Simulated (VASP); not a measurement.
Write the native input for VASP 6.6.1 that does the following.

| Property | Result |
| --- | --- |
| Task | single point |
| Functional | revPBE |
| Dispersion | D3(BJ) |
| Potentials or basis | VASP PAW PBE potentials, release 64 (Bi_d, Te) |
| Cutoff | 500 eV |
| k mesh | 18 × 18 × 18 |
| Occupations | gaussian, width 0.15 eV |
| Spin | no spin polarisation |
| Dipole correction | no |
| Further INCAR settings | ALGO = Normal; EDIFF = 1e-06; NBANDS = 18 |

The structure of BiTe lies in POSCAR:

```
BiTe
1.0
    2.3992465521      1.3852056427      3.2590128528
   -2.3992465521      1.3852056427      3.2590128528
    0.0000000000     -2.7704112854      3.2590128528
Bi Te
1 1
Direct
    0.5000000000      0.5000000000      0.5000000000
    0.0000000000      0.0000000000      0.0000000000
```

These files were run (other wordings do the same):

INCAR

```
SYSTEM = BiTe
ALGO = Normal
EDIFF = 1E-6
ENCUT = 500
GGA = RE
GGA_COMPAT = .FALSE.
ISIF = 2
ISMEAR = 0
IVDW = 12
LASPH = .TRUE.
LCHARG = .FALSE.
LREAL = .FALSE.
LWAVE = .FALSE.
NBANDS = 18
NELM = 120
PREC = Accurate
SIGMA = 0.15
```

KPOINTS

```
k-points
0
G
  18 18 18
  0 0 0
```

Potentials or basis: VASP PAW PBE potentials, release 64 (Bi_d, Te).

Command:

```bash
$ cat potpaw_PBE.64/Bi_d/POTCAR potpaw_PBE.64/Te/POTCAR > POTCAR
$ mpirun -np 1 vasp_std > vasp.out
```

Results of the run:

```json
{
  "Pressure": "-1.6 GPa",
  "Band gap on the k mesh": "zero (an odd number of electrons rules out a gap without spin polarisation)",
  "Dispersion energy per atom": "-0.877 eV"
}
```

Caveat: three body term missing; the PAW data sets were made with another functional, which shifts forces and pressure a little; spin-orbit coupling is left out, which moves the levels of the heavy elements; an odd number of electrons without spin polarisation forces a metal; a magnetic or distorted state may lie lower.

Wall time 6.8 min on 1 thread of Oxide Virtual Turin-like Processor (shared host), peak memory 0.66 GiB.
